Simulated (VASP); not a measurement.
Here is a VASP 6.6.1 calculation.

The input INCAR:

```
SYSTEM = MnO
  ALGO = Normal
  EDIFF = 1E-7
  ENCUT = 520
  GGA = PE
  ISIF = 2
  ISMEAR = 0
  LASPH = .TRUE.
  LCHARG = .TRUE.
  LELF = .TRUE.
  LREAL = .FALSE.
  LVHAR = .TRUE.
  LWAVE = .FALSE.
  NBANDS = 16
  NELM = 100
  PREC = Accurate
  SIGMA = 0.05
```

Contents of KPOINTS:

```
k-points
0
G
  14 14 14
  0 0 0
```

POSCAR

```
MnO
1.0
    0.0000000000      2.0646842256      2.0646842256
    2.0646842256      0.0000000000      2.0646842256
    2.0646842256      2.0646842256      0.0000000000
Mn O
1 1
Direct
    0.0000000000      0.0000000000      0.0000000000
    0.5000000000      0.5000000000      0.5000000000
```

Potentials or basis: VASP PAW PBE potentials, release 64 (Mn_pv, O).

Command:

```console
$ cat potpaw_PBE.64/Mn_pv/POTCAR potpaw_PBE.64/O/POTCAR > POTCAR
$ mpirun -np 1 vasp_std > vasp.out
```

Task: What does it give for the pressure?

Result: -3.8 GPa.

Caveat: an odd number of electrons without spin polarisation forces a metal; a magnetic or distorted state may lie lower; the run has no spin polarisation; semilocal functionals often make such compounds metallic where correlation or magnetic order opens a gap, which also shifts bond lengths. Spin polarisation is off, so any magnetic state and its effect on volume and gap are missing.

Time and hardware: the PBE single point behind this (2 atoms in its input) took 33 s (wall time) on one MPI rank of Intel Xeon 8259CL. The host was shared, so the time is rough.
